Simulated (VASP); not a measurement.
## WC: single point with RPBE

The system is WC.

```xyz
8
Lattice="5.9078 0.0000 0.0000 -1.4770 2.5582 0.0000 0.0000 0.0000 5.7657" Properties=species:S:1:pos:R:3 pbc="T T T"
W     0.0229   -0.0046    0.0155
W    -0.0169   -0.0096    2.8839
W     2.9539   -0.0002   -0.0008
W     2.9404    0.0056    2.8744
C     1.5158    0.9326    1.4622
C     1.4632    0.8068    4.3315
C     4.4384    0.8472    1.4061
C     4.4102    0.8890    4.3164
```

* Program: VASP 6.6.1
* Task: single point
* Functional: RPBE
* Potentials or basis: VASP PAW PBE potentials, release 64 (W_sv, C)
* Cutoff: 520 eV
* k mesh: 2 × 2 × 1
* Occupations: fermi-dirac, width 0.1 eV
* Spin: no spin polarisation
* Dipole correction: no
* Further INCAR settings: ALGO = Normal; EDIFF = 1e-06; NBANDS = 46

```json
{
  "Pressure": "-4.4 GPa",
  "Largest force": "1.270 eV/Å",
  "Band gap on the k mesh": "0.13 eV"
}
```

Forces in eV/Å, atoms in the order of the input:
```
W   -0.563  0.243 -0.466
W    0.290  0.486 -0.187
W    0.172  0.301 -0.116
W    0.112  0.176  0.742
C   -0.367 -1.177 -0.306
C    0.079  0.609 -0.169
C    0.010  0.121  0.400
C    0.267 -0.760  0.102
```

Stress tensor (GPa, compression positive):
```
 10.53  11.43  -0.15
 11.43  -0.63  -0.26
 -0.15  -0.26 -23.11
```

Levels at points of the mesh, in eV from the valence-band top:
| k point | band 34 | band 35 | band 36 | band 37 | band 38 | band 39 |
| --- | --- | --- | --- | --- | --- | --- |
| (0.00, 0.00, 0.00) | -0.79 | -0.51 | -0.02 | 0.13 | 1.77 | 2.58 |
| (0.50, 0.00, 0.00) | -2.01 | -1.93 | -1.81 | 1.02 | 1.05 | 2.13 |
| (0.00, 0.50, 0.00) | -0.51 | -0.08 | 0.00 | 1.85 | 1.87 | 3.80 |
| (0.50, 0.50, 0.00) | -1.47 | -0.62 | -0.50 | 0.81 | 0.88 | 2.07 |

Run time: 36 s on 1 thread of Intel Xeon 8259CL (shared host), peak memory 0.22 GiB.

Caveat: the k points lie up to 1.09 Å⁻¹ apart, too coarse for converged energies, forces and pressures; the PAW data sets were made with another functional, which shifts forces and pressure a little; spin-orbit coupling is left out, which moves the levels of the heavy elements. A k mesh can miss the band edges.
